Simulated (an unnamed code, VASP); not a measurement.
# Sn3Se: VASP beside the unnamed code

The input INCAR:

```
SYSTEM = Sn3Se
  PREC = Accurate
  ENCUT = 500
  EDIFF = 1E-6
  ISMEAR = -1
  SIGMA = 0.1
  LREAL = .FALSE.
  LASPH = .TRUE.
  NELM = 120
  ALGO = Normal
  ISIF = 2
  LWAVE = .FALSE.
  LCHARG = .FALSE.
  GGA = CA
  NBANDS = 32
  GGA_COMPAT = .FALSE.
```

Contents of KPOINTS:

```
Automatic mesh
0
G
  6 6 6
  0 0 0
```

Contents of POSCAR:

```
Sn3Se
1.0
    4.7418790000      0.0000000000      0.0000000000
    0.0000000000      4.7418790000      0.0000000000
    0.0000000000      0.0000000000      4.7418790000
Sn Se
3 1
Direct
    0.0000000000      0.5000000000      0.5000000000
    0.5000000000      0.0000000000      0.5000000000
    0.5000000000      0.5000000000      0.0000000000
    0.0000000000      0.0000000000      0.0000000000
```

Input for the unnamed code:

```yaml
crystal:
  lattice:
    - [4.741879, 0.0, 0.0]
    - [0.0, 4.741879, 0.0]
    - [0.0, 0.0, 4.741879]
  atoms:
    - { symbol: Sn, position: [0.0, 0.5, 0.5] }
    - { symbol: Sn, position: [0.5, 0.0, 0.5] }
    - { symbol: Sn, position: [0.5, 0.5, 0.0] }
    - { symbol: Se, position: [0.0, 0.0, 0.0] }
basis:
  ecutwfc: 571.4391111657479
kpoints:
  mp_grid:
    grid: [6, 6, 6]
hamiltonian:
  xc: lda
  pseudopotentials:
    kind: paw
scf:
  occupations:
    method: fermi_dirac
output:
  forces: true
  stress: true
```

Alike in both runs: task single point; functional LDA; k mesh 6 × 6 × 6; no spin polarisation.

```csv
,VASP,unnamed code
version,VASP 6.6.1,unnamed code
potentials or method,"VASP PAW LDA potentials, release 64 (Sn_d, Se), cutoff 500 eV","plane waves, PAW"
occupations,"fermi-dirac, width 0.1 eV",fermi-dirac
valence electrons in the cell,48,58
```

```csv
,VASP,unnamed code,unnamed code less VASP
pressure (GPa),-3.9,-3.9,-0.05
```

LDA's correlation is that of Perdew and Zunger in VASP and of Perdew and Wang (1992) in the unnamed code. VASP's potentials hold 48 valence electrons a cell and the unnamed code's 58, so a difference there can come from the potentials and not from the codes.
